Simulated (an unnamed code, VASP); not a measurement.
One calculation of Si5PdW2, two programs

```
Si Pd W
1.0
     3.24528    0.00000    0.00000
     0.00000    3.24528    0.00000
     0.00000    0.00000   10.68035
Si Pd W
5 1 2
Direct
  0.50000 0.50000 0.87910
  0.00000 0.00000 0.74982
  0.50000 0.50000 0.12090
  0.00000 0.00000 0.25018
  0.00000 0.00000 0.50000
  0.00000 0.00000 0.00000
  0.50000 0.50000 0.64252
  0.50000 0.50000 0.35748
```

Alike in both runs: task single point; functional PBE; k mesh 6 × 6 × 2; occupations gaussian, width 0.1 eV; collinear spin.

```csv
,VASP,unnamed code
version,VASP 6.6.1,unnamed code
potentials or method,"VASP PAW PBE potentials, release 64 (Si, Pd, W_sv)","scalar-relativistic, plane waves, PAW"
plane-wave cutoff (eV),500,420
valence electrons in the cell,58,66
```

```tsv
	VASP	unnamed code	unnamed code less VASP
gap on the k mesh at the Fermi level (eV)	none	none	-
pressure (GPa)	0.5	0.4	-0.05
traceless stress, the component that is largest in VASP (GPa)	-0.36	-0.33	+0.031
rms of the force components (eV/Å)	0.067	0.065	-0.0012
net moment per atom (μB)	0.00	0.00	0.000
```

Atom by atom the forces differ by 0.004 eV/Å (rms over components). A gap of «none» marks a metal or a gap that the smearing closes. With one functional, cell and mesh, what is left measures potentials, basis and numerics. VASP's potentials hold 58 valence electrons a cell and the unnamed code's 66, so a difference there can come from the potentials and not from the codes. The unnamed code's warnings: seeded moment not kept.

Spin-orbit coupling is off throughout.

Run times:

- unnamed code: 21 s of wall time on 1 thread of an Intel Xeon at 2.7 GHz, started by `dft run input.yaml --threads 1 --pin off --max-ram 2560MiB --backend cpu --events-out ev --progress --plain --runs-dir out`.

Each run was timed once on a host shared with other jobs, which can slow it. A time includes anything else that the run computed. The unnamed code was a development build. These times show the scale of the cost.
